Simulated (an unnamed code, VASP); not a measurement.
**One calculation of ZnSe, two programs**

Contents of INCAR:

```
ALGO = Normal
EDIFF = 1E-6
ENCUT = 500
GGA = CA
GGA_COMPAT = False
ISIF = 2
ISMEAR = 0
LASPH = True
LCHARG = False
LREAL = False
LWAVE = False
NBANDS = 16
NELM = 120
PREC = Accurate
SIGMA = 0.1
```

File KPOINTS:

```
k-points
0
Gamma
  6 6 6
```

File POSCAR:

```
ZnSe
1.0
    0.0000000000      2.8250000000      2.8250000000
    2.8250000000      0.0000000000      2.8250000000
    2.8250000000      2.8250000000      0.0000000000
Zn Se
1 1
Direct
    0.0000000000      0.0000000000      0.0000000000
    0.2500000000      0.2500000000      0.2500000000
```

Input for the unnamed code:

```yaml
crystal:
  lattice:
    - [0.0, 2.825, 2.825]
    - [2.825, 0.0, 2.825]
    - [2.825, 2.825, 0.0]
  atoms:
    - { symbol: Zn, position: [0.0, 0.0, 0.0] }
    - { symbol: Se, position: [0.25, 0.25, 0.25] }
basis:
  ecutwfc: 420
kpoints:
  mp_grid: { grid: [6, 6, 6] }
hamiltonian:
  xc: lda
  pseudopotentials: { kind: paw, paw: { folder: soft_1 } }
scf:
  occupations: { method: gaussian, width: 0.1 }
output:
  forces: true
  stress: true
  eigenvalues: true
```

Alike in both runs: task single point; functional LDA; k mesh 6 × 6 × 6; occupations gaussian, width 0.1 eV; no spin polarisation.

|  | VASP | unnamed code |
| --- | --- | --- |
| version | VASP 6.6.1 | unnamed code |
| potentials or method | VASP PAW LDA potentials, release 64 (Zn, Se), cutoff 500 eV | scalar-relativistic, plane waves, PAW |
| valence electrons in the cell | 18 | 28 |

The unnamed code gave:

```
gap on the k mesh at the Fermi level (eV) : 1.06
least direct gap on the mesh (eV)         : 1.06
pressure (GPa)                            : -2.8
```

Task: What did VASP give for the same quantities?

Result: gap on the k mesh at the Fermi level (eV): 1.10; least direct gap on the mesh (eV): 1.10; pressure (GPa): -2.5.

LDA's correlation is that of Perdew and Zunger in VASP and of Perdew and Wang (1992) in the unnamed code. VASP's potentials hold 18 valence electrons a cell and the unnamed code's 28, so a difference there can come from the potentials and not from the codes.

Run times:

- unnamed code: 0.41 s of wall time on 4 threads of an Intel Xeon Platinum 8488C (Sapphire Rapids), started by `dft run input.yaml --threads 4 --pin off --max-ram 10240MiB --backend cpu --events-out ev --progress --plain --runs-dir out`.

Each time is that of a single run on a shared host, so it is rough. A time includes anything else that the run computed. The unnamed code was a development build. These times show the scale of the cost.
